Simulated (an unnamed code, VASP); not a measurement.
**AlH3: VASP beside the unnamed code**

```
CELL_PARAMETERS angstrom
-1.30395 2.80890 2.91587
1.30395 -2.80890 2.91587
1.30395 2.80890 -2.91587
ATOMIC_POSITIONS crystal
Al 0.50000 0.50000 0.00000
H 0.17418 0.50000 0.67418
H 0.82582 0.50000 0.32582
H 0.00000 0.50000 0.50000
```

Alike in both runs: task relaxation of cell and atoms; functional PBE; k mesh 20 × 20 × 20; occupations gaussian, width 0.1 eV; no spin polarisation.

|  | VASP | unnamed code |
| --- | --- | --- |
| version | VASP 6.6.1 | unnamed code |
| potentials or method | VASP PAW PBE potentials, release 64 (Al, H), cutoff 500 eV | scalar-relativistic, plane waves, PAW |
| valence electrons in the cell | 6 | 6 |

```tsv
	VASP	unnamed code	unnamed code less VASP
gap on the k mesh at the Fermi level, each at its own relaxed structure (eV)	none	none	-
relaxed volume (Å³/atom)	10.25	10.38	+0.131
relaxed cell length with the largest relative difference (Å)	4.173	4.195	+0.0217
```

A gap of «none» marks a metal or a gap that the smearing closes.

How long it took:

|  | VASP | unnamed code |
| --- | --- | --- |
| wall time | not given | 203 s |
| run on | 1 core | 1 thread |
| processor | Intel Xeon Platinum 8259CL (Skylake/Cascade Lake) | Arm Neoverse V2 |
| launch command | `mpirun -np 1 vasp_std > vasp.out` | `dft run input.yaml --threads 1 --pin off --max-ram 2560MiB --backend cpu --events-out ev --progress --plain --runs-dir out` |

Each time is that of a single run on a shared host, so it is rough. The unnamed code's time covers its whole relaxation, of 8 steps. The unnamed code was a development build.
